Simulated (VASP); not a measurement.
# Cs2SnI6 (Fm-3m) in VASP: single point with LDA

Aim: the single point of Cs2SnI6 with LDA.

Everything below comes from runs of VASP 6.6.1. Logs are shortened: lines on timing, memory, paths and dates and some standing lists are left out, and cuts for length are marked.

**1. The cell of the first run**

Symmetry: Fm-3m, No. 225, cubic system. Conventional cell: a = 11.283 Å, b = 11.283 Å, c = 11.283 Å, α = 90.00°, β = 90.00°, γ = 90.00°. Within 5.2 Å of Cs (site symmetry -43m) lie 12 I at 3.99 Å and 4 Sn at 4.89 Å. Sn (site symmetry m-3m) has 6 I at 2.85 Å within 3.8 Å. Within 4.1 Å of I (site symmetry 4mm) lie 1 Sn at 2.85 Å and 8 I at 3.95 to 4.03 Å and 4 Cs at 3.99 Å. Within 4.1 Å of I (site symmetry 4mm) lie 1 Sn at 2.85 Å and 8 I at 3.95 to 4.03 Å and 4 Cs at 3.99 Å.

**2. Single point, LDA**

INCAR reads:

```
ALGO = Normal
EDIFF = 1E-6
ENCUT = 500
GGA_COMPAT = False
ISIF = 2
ISMEAR = 0
LASPH = True
LCHARG = False
LREAL = False
LWAVE = False
NBANDS = 89
NELM = 120
PREC = Accurate
SIGMA = 0.1
```

KPOINTS reads:

```
k-points
0
Gamma
  3 3 3
```

POSCAR reads:

```
Cs2SnI6
1.0
    0.0000000000     -5.6412849219      5.6412849219
    0.0000000000      5.6412849219      5.6412849219
  -11.2825698438      0.0000000000      0.0000000000
Cs Sn I
4 2 12
Direct
    0.0000000000      0.5000000000      0.7500000000
    0.5000000000      0.0000000000      0.2500000000
    0.0000000000      0.5000000000      0.2500000000
    0.5000000000      0.0000000000      0.7500000000
    0.0000000000      0.0000000000      0.0000000000
    0.5000000000      0.5000000000      0.5000000000
    1.0000000000      1.0000000000      0.2524154307
    0.5000000000      0.5000000000      0.7524154307
    0.7524154307      0.2475845693      0.5000000000
    0.2524154307      0.7475845693      0.0000000000
    0.2475845693      0.7524154307      0.5000000000
    0.7475845693      0.2524154307      0.0000000000
    1.0000000000      1.0000000000      0.7475845693
    0.5000000000      0.5000000000      0.2475845693
    0.2475845693      0.2475845693      0.5000000000
    0.7475845693      0.7475845693      0.0000000000
    0.7524154307      0.7524154307      0.5000000000
    0.2524154307      0.2524154307      0.0000000000
```

Potentials or basis: VASP PAW LDA potentials, release 64 (Cs_sv, Sn_d, I).

Run with:

```sh
$ cat potpaw_LDA.64/Cs_sv/POTCAR potpaw_LDA.64/Sn_d/POTCAR potpaw_LDA.64/I/POTCAR > POTCAR
$ mpirun -np 1 vasp_std > vasp.out
```

OUTCAR:

```text
EDIFF = 1E-6
   ENCUT = 500
   ISIF = 2
   ISMEAR = 0
   LASPH = True
   LREAL = False
   NELM = 120
   PREC = Accurate

 ion  position               nearest neighbor table
   1  0.000  0.500  0.750-
   2  0.500  0.000  0.250-
   3  0.000  0.500  0.250-
   4  0.500  0.000  0.750-
   5  0.000  0.000  0.000-   7 2.85  10 2.85  12 2.85  13 2.85  16 2.85  18 2.85
   6  0.500  0.500  0.500-   8 2.85   9 2.85  11 2.85  14 2.85  15 2.85  17 2.85
   7  0.000  0.000  0.252-   5 2.85
   8  0.500  0.500  0.752-   6 2.85
   9  0.752  0.248  0.500-   6 2.85
  10  0.252  0.748  0.000-   5 2.85
  11  0.248  0.752  0.500-   6 2.85
  12  0.748  0.252  0.000-   5 2.85
  13  0.000  0.000  0.748-   5 2.85
  14  0.500  0.500  0.248-   6 2.85
  15  0.248  0.248  0.500-   6 2.85
  16  0.748  0.748  0.000-   5 2.85
  17  0.752  0.752  0.500-   6 2.85
  18  0.252  0.252  0.000-   5 2.85

  LATTYP: Found a simple tetragonal cell.
 ALAT       =     7.9779816458
 C/A-ratio  =     1.4142135624

  Lattice vectors:

 A1 = (   0.0000000000,  -5.6412849219,   5.6412849219)
 A2 = (   0.0000000000,   5.6412849219,   5.6412849219)
 A3 = ( -11.2825698438,   0.0000000000,   0.0000000000)

Analysis of symmetry for initial positions (statically):
=====================================================================
 Subroutine PRICEL returns following result:

  LATTYP: Found a face centered cubic cell.
 ALAT       =    11.2825698438

  Lattice vectors:

 A1 = (   5.6412849219,   0.0000000000,  -5.6412849219)
 A2 = (   5.6412849219,  -5.6412849219,   0.0000000000)
 A3 = (   0.0000000000,  -5.6412849219,  -5.6412849219)

   2 primitive cells build up your supercell.

 Routine SETGRP: Setting up the symmetry group for a
 simple tetragonal supercell.

 Subroutine GETGRP returns: Found 16 space group operations
 (whereof 16 operations were pure point group operations)
 out of a pool of 16 trial point group operations.

The static configuration has the point symmetry D_4h.

Analysis of symmetry for dynamics (positions and initial velocities):
=====================================================================
 Subroutine PRICEL returns following result:

  LATTYP: Found a face centered cubic cell.
 ALAT       =    11.2825698438

  Lattice vectors:

 A1 = (   5.6412849219,   0.0000000000,  -5.6412849219)
 A2 = (   5.6412849219,  -5.6412849219,   0.0000000000)
 A3 = (   0.0000000000,  -5.6412849219,  -5.6412849219)

   2 primitive cells build up your supercell.

 Routine SETGRP: Setting up the symmetry group for a
 simple tetragonal supercell.

 Subroutine GETGRP returns: Found 16 space group operations
 (whereof 16 operations were pure point group operations)
 out of a pool of 16 trial point group operations.

The dynamic configuration has the point symmetry D_4h.

 Subroutine INISYM returns: Found 16 space group operations
 (whereof 16 operations are pure point group operations),
 and found     2 'primitive' translations

----------------------------------------------------------------------------------------

                                     Primitive cell

  volume of cell :     359.0576

  direct lattice vectors                    reciprocal lattice vectors
     5.641284922  0.000000000 -5.641284922     0.088632290  0.088632290 -0.088632290
     5.641284922 -5.641284922  0.000000000     0.088632290 -0.088632290  0.088632290
     0.000000000 -5.641284922 -5.641284922    -0.088632290 -0.088632290 -0.088632290

  length of vectors
     7.977981646  7.977981646  7.977981646     0.153515629  0.153515629  0.153515629

  position of ions in fractional coordinates (direct lattice)
     0.250000000  0.250000000  0.250000000
     0.750000000  0.750000000  0.750000000
     0.000000000  0.000000000  0.000000000
     0.747584569  0.747584569  0.252415431
     0.747584569  0.252415431  0.252415431
     0.252415431  0.747584569  0.747584569
     0.252415431  0.252415431  0.747584569
     0.252415431  0.747584569  0.252415431
     0.747584569  0.252415431  0.747584569

  ion indices of the primitive-cell ions
   primitive index   ion index
                 1           1
                 2           3
                 3           5
                 4           8
                 5           9
                 6          11
                 7          13
                 8          15
                 9          17

----------------------------------------------------------------------------------------

 KPOINTS: k-points

Automatic generation of k-mesh.
 Grid dimensions read from file:
 generate k-points for:    3    3    3

 Generating k-lattice:

  Cartesian coordinates                     Fractional coordinates (reciprocal lattice)
     0.000000000 -0.029544097  0.029544097     0.333333333  0.000000000  0.000000000
     0.000000000  0.029544097  0.029544097     0.000000000  0.333333333  0.000000000
    -0.029544097  0.000000000  0.000000000     0.000000000  0.000000000  0.333333333

  Length of vectors
     0.041781662  0.041781662  0.029544097

  Shift w.r.t. Gamma in fractional coordinates (k-lattice)
     0.000000000  0.000000000  0.000000000

 Subroutine IBZKPT returns following result:
 ===========================================

 Found      6 irreducible k-points:

 Following reciprocal coordinates:
            Coordinates               Weight
  0.000000  0.000000  0.000000      1.000000
  0.333333  0.000000  0.000000      4.000000
  0.333333  0.333333  0.000000      4.000000
  0.000000  0.000000  0.333333      2.000000
  0.333333  0.000000  0.333333      8.000000
  0.333333  0.333333  0.333333      8.000000
   k-points           NKPTS =      6   k-points in BZ     NKDIM =      6   number of bands    NBANDS=     89
   number of dos      NEDOS =    301   number of ions     NIONS =     18
   total plane-waves  NPLWV = 302400
   dimension x,y,z NGX =    60 NGY =   60 NGZ =   84
   dimension x,y,z NGXF=   120 NGYF=  120 NGZF=  168
   ions per type =               4   2  12
   NGX,Y,Z   is equivalent  to a cutoff of  12.50, 12.50, 12.38 a.u.
   NGXF,Y,Z  is equivalent  to a cutoff of  25.01, 25.01, 24.75 a.u.
 SYSTEM =  unknown system
   PREC   = accura    normal or accurate (medium, high low for compatibility)
   ISTART =      0    job   : 0-new  1-cont  2-samecut
   ICHARG =      2    charge: 1-file 2-atom 10-const
   ISPIN  =      1    spin polarized calculation?
   LNONCOLLINEAR =      F non collinear calculations
   LSORBIT =      F    spin-orbit coupling
   LASPH  =      T    aspherical Exc in radial PAW
   ENCUT  =  500.0 eV  36.75 Ry    6.06 a.u.  14.55 14.55 20.57*2*pi/ulx,y,z
   NELM   =    120;   NELMIN=  2; NELMDL= -5     # of ELM steps
   EDIFF  = 0.1E-05   stopping-criterion for ELM
   LREAL  =      F    real-space projection
   EDIFFG = 0.1E-04   stopping-criterion for IOM
   NSW    =      0    number of steps for IOM
   IBRION =     -1    ionic relax: 0-MD 1-quasi-New 2-CG
   NFREE  =      0    steps in history (QN), initial steepest desc. (CG)
   ISIF   =      2    stress and relaxation
   ISYM   =      2    0-nonsym 1-usesym 2-fastsym
   POTIM  = 0.5000    time-step for ionic-motion
   TEBEG  =    0.0;   TEEND  =   0.0 temperature during run
   PSTRESS=    0.0 pullay stress
   NELECT =     148.0000    total number of electrons
   NUPDOWN=      -1.0000    fix difference up-down
   EMIN   =  10.00;   EMAX   =-10.00  energy-range for DOS
   EFERMI =   0.00;   METHOD = LEGACY
   ISMEAR =     0;   SIGMA  =   0.10  broadening in eV -4-tet -1-fermi 0-gaus
   EFERMI_NEDOS =   21; number of points for ismear=-14 and -15
   IALGO  =     38    algorithm
   IMIX   =      4    mixing-type and parameters
     AMIX     =   0.40;   BMIX     =  1.00
     AMIX_MAG =   1.60;   BMIX_MAG =  1.00
  volume/ion in A,a.u.               =      39.90       269.23
  Fermi-wavevector in a.u.,A,eV,Ry     =   0.967009  1.827383 12.722906  0.935107
  Thomas-Fermi vector in A             =   2.096859
   LORBIT       =      0    0 simple, 1 ext, 2 COOP (PROOUT), +10 PAW based schemes
   GGA     = CA    functional components
   LHFCALC =     F    Hartree Fock is set to
   AEXX    =    0.0000 exact exchange contribution
   IVDW    =     0    specifies the selected vdW correction
   LEPSILON=     F    determine dielectric tensor
   LRPA    =     F    only Hartree local field effects (RPA)
 non-spin polarized calculation
 Gauss-broadening in eV      SIGMA  =   0.10
  energy-cutoff  :      500.00
  volume of cell :      718.12
 maximum number of plane-waves:     18253
 NGX is ok and might be reduce to    60

 number of electron     148.0000040 magnetization

 Free energy of the ion-electron system (eV)
  ---------------------------------------------------
  ext. energy  EPLUGINS =         0.00000000
  ---------------------------------------------------
  free energy    TOTEN  =       -53.78896120 eV

  energy without entropy =      -53.77925561  energy(sigma->0) =      -53.78410841

 E-fermi :   2.6905     XC(G=0):  -8.6953

 val. band max:        2.6128870692   @ k =   0.0000   0.0000   0.0000
 cond. band min:       2.8649656947   @ k =   0.0000   0.0000   0.3333
 fundamental gap:      0.2520786255
 Fermi energy:         2.6904721035

 k-point     1 :       0.0000    0.0000    0.0000
  band No.  band energies     occupation
      1     -18.8276      2.00000
      2     -18.8276      2.00000
      3     -18.8270      2.00000
      4     -18.8270      2.00000
      5     -18.7640      2.00000
      6     -18.7640      2.00000
[... 78 lines left out ...]
     85       7.0110      0.00000
     86       7.0519      0.00000

 k-point     2 :       0.3333    0.0000    0.0000
  band No.  band energies     occupation
      1     -18.8276      2.00000
      2     -18.8276      2.00000
      3     -18.8270      2.00000
      4     -18.8270      2.00000
      5     -18.7640      2.00000
      6     -18.7640      2.00000
[... 345 lines left out ...]
     85       7.5029      0.00000
     86       7.5392      0.00000

 k-point     6 :       0.3333    0.3333    0.3333
  band No.  band energies     occupation
      1     -18.8276      2.00000
      2     -18.8276      2.00000
      3     -18.8270      2.00000
      4     -18.8270      2.00000
      5     -18.7640      2.00000
      6     -18.7640      2.00000
[... 78 lines left out ...]
     85       7.9942      0.00000
     86       8.0397      0.00000
 [bands above 86 left out]

------------------------ aborting loop because EDIFF is reached ----------------------------------------

  FORCE on cell =-STRESS in cart. coord.  units (eV):
  Direction    XX          YY          ZZ          XY          YZ          ZX
  --------------------------------------------------------------------------------------
  -------------------------------------------------------------------------------------
  Total        0.1373351      0.2414316      0.2414316     -0.0000000      0.0000000     -0.0000000
  in kB        0.3064065      0.5386549      0.5386549     -0.0000000      0.0000000     -0.0000000
  external PRESSURE =       0.4612387 kB  Pullay stress =       0.0000000 kB

 VOLUME and BASIS-vectors are now :
 -----------------------------------------------------------------------------
  energy-cutoff  :      500.00
  volume of cell :      718.12
      direct lattice vectors                 reciprocal lattice vectors
     0.000000000 -5.641284922  5.641284922     0.000000000 -0.088632290  0.088632290
     0.000000000  5.641284922  5.641284922     0.000000000  0.088632290  0.088632290
   -11.282569844  0.000000000  0.000000000    -0.088632290  0.000000000  0.000000000

 POSITION                                       TOTAL-FORCE (eV/Angst)
 -----------------------------------------------------------------------------------
     -8.46193      2.82064      2.82064        -0.000000     -0.000000     -0.000000
     -2.82064     -2.82064      2.82064        -0.000000     -0.000000     -0.000000
     -2.82064      2.82064      2.82064        -0.000000     -0.000000     -0.000000
     -8.46193     -2.82064      2.82064        -0.000000     -0.000000     -0.000000
      0.00000      0.00000      0.00000        -0.000000     -0.000000     -0.000000
     -5.64128      0.00000      5.64128        -0.000000     -0.000000     -0.000000
[... 10 lines left out ...]
     -5.64128      0.00000      8.48918        -0.000000     -0.000000      0.006001
      0.00000      0.00000      2.84789        -0.000000     -0.000000      0.006001
 -----------------------------------------------------------------------------------
    total drift:                               -0.000000     -0.000000     -0.000000

  FREE ENERGIE OF THE ION-ELECTRON SYSTEM (eV)
  ---------------------------------------------------
  free  energy   TOTEN  =       -53.7889612050 eV

  energy  without entropy=      -53.7792556111  energy(sigma->0) =      -53.78410841
```

It took 8.4 min on 1 thread of Intel Xeon Platinum 8259CL at 2.50GHz (Skylake/Cascade Lake), shared host; peak memory 0.62 GiB.

What came out:

```yaml
Free_energy: -53.7890 eV
Pressure: 0.0 GPa
Largest_force: 0.010 eV/Å
Band_gap_on_the_k_mesh: zero (filled and empty bands touch)
```

Forces in eV/Å, atoms in the order of the input:
```
Cs   0.000  0.000  0.000
Cs   0.000  0.000  0.000
Cs   0.000  0.000  0.000
Cs   0.000  0.000  0.000
Sn   0.000  0.000  0.000
Sn   0.000  0.000  0.000
I   -0.010  0.000  0.000
I   -0.010  0.000  0.000
I    0.000 -0.006  0.000
I    0.000 -0.006  0.000
I    0.000  0.006  0.000
I    0.000  0.006  0.000
I    0.010  0.000  0.000
I    0.010  0.000  0.000
I    0.000  0.000 -0.006
I    0.000  0.000 -0.006
I    0.000  0.000  0.006
I    0.000  0.000  0.006
```

Caveat: semilocal functionals underestimate gaps, and a narrow one can read as zero; spin-orbit coupling is left out, which moves the levels of the heavy elements.

The gap in the log of VASP goes by the Fermi energy; the results here count the filled bands.